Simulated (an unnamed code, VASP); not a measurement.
## One calculation of InAs2, two programs

INCAR

```
SYSTEM = InAs2
PREC = Accurate ; ENCUT = 600
EDIFF = 1E-6 ; ISMEAR = 0
SIGMA = 0.1 ; LREAL = .FALSE.
LASPH = .TRUE. ; NELM = 80
ALGO = Normal ; ISIF = 3
LWAVE = .FALSE. ; LCHARG = .FALSE.
GGA = PE ; IBRION = 2
NSW = 90 ; EDIFFG = -0.04
```

The input KPOINTS:

```
Automatic mesh
0
G
  6 6 6
  0 0 0
```

Contents of POSCAR:

```
InAs2
1.0
    0.0000000000      3.1819285133      3.1819285133
    3.1819285133      0.0000000000      3.1819285133
    3.1819285133      3.1819285133      0.0000000000
In As
1 2
Direct
    0.0000000000      0.0000000000      0.0000000000
    0.2500000000      0.2500000000      0.2500000000
    0.7500000000      0.7500000000      0.7500000000
```

Input for the unnamed code:

```yaml
crystal:
  lattice:
    - [0.0, 3.1819285133, 3.1819285133]
    - [3.1819285133, 0.0, 3.1819285133]
    - [3.1819285133, 3.1819285133, 0.0]
  atoms:
    - { symbol: In, position: [0.0, 0.0, 0.0] }
    - { symbol: As, position: [0.25, 0.25, 0.25] }
    - { symbol: As, position: [0.75, 0.75, 0.75] }
basis:
  ecutwfc: 420
kpoints:
  mp_grid: { grid: [6, 6, 6] }
hamiltonian:
  xc: pbe
scf:
  occupations: { method: gaussian, width: 0.1 }
  lower_state_search: "off"
output:
  forces: true
  stress: true
  eigenvalues: true
relax:
  adjacent_minimum: "off"
  f_tol: 0.04
  max_steps: 70
  cell: { stress_tol: 0.4 }
```

Alike in both runs: task relaxation of cell and atoms; functional PBE; k mesh 6 × 6 × 6; occupations gaussian, width 0.1 eV; no spin polarisation.

|  | VASP | unnamed code |
| --- | --- | --- |
| version | VASP 6.6.1 | unnamed code |
| potentials or method | VASP PAW PBE potentials, release 64 (In_d, As) | scalar-relativistic, plane waves, PAW |
| plane-wave cutoff (eV) | 600 | 420 |
| valence electrons in the cell | 23 | 43 |

The unnamed code gave:

* gap on the k mesh at the Fermi level, each at its own relaxed structure (eV): none
* relaxed volume (Å³/atom): 24.95
* relaxed length of the cell vector where the two differ most in proportion (Å): 4.730

Problem. What did VASP give for the same quantities?

Solution. gap on the k mesh at the Fermi level, each at its own relaxed structure (eV): none; relaxed volume (Å³/atom): 25.02; relaxed length of the cell vector where the two differ most in proportion (Å): 4.735.

A gap of «none» marks a metal or a gap that the smearing closes. VASP's potentials hold 23 valence electrons a cell and the unnamed code's 43, so a difference there can come from the potentials and not from the codes.

Noted on VASP's run: the volume moved by over 15 %.

How long it took:

|  | unnamed code | VASP |
| --- | --- | --- |
| wall time | 13 s | not given |
| run on | 1 thread | 1 core |
| processor | Intel Xeon Platinum 8259CL (Skylake/Cascade Lake) | Intel Xeon 6975P-C (Granite Rapids) |
| launch command | `dft run input.yaml --threads 1 --pin off --max-ram 2560MiB --backend cpu --events-out ev --progress --plain --runs-dir out` | `mpirun -np 1 vasp_std > vasp.out` |

Each run was timed once on a shared host, so it is rough. The unnamed code's time covers its whole relaxation, of 4 steps. The unnamed code was a development build.
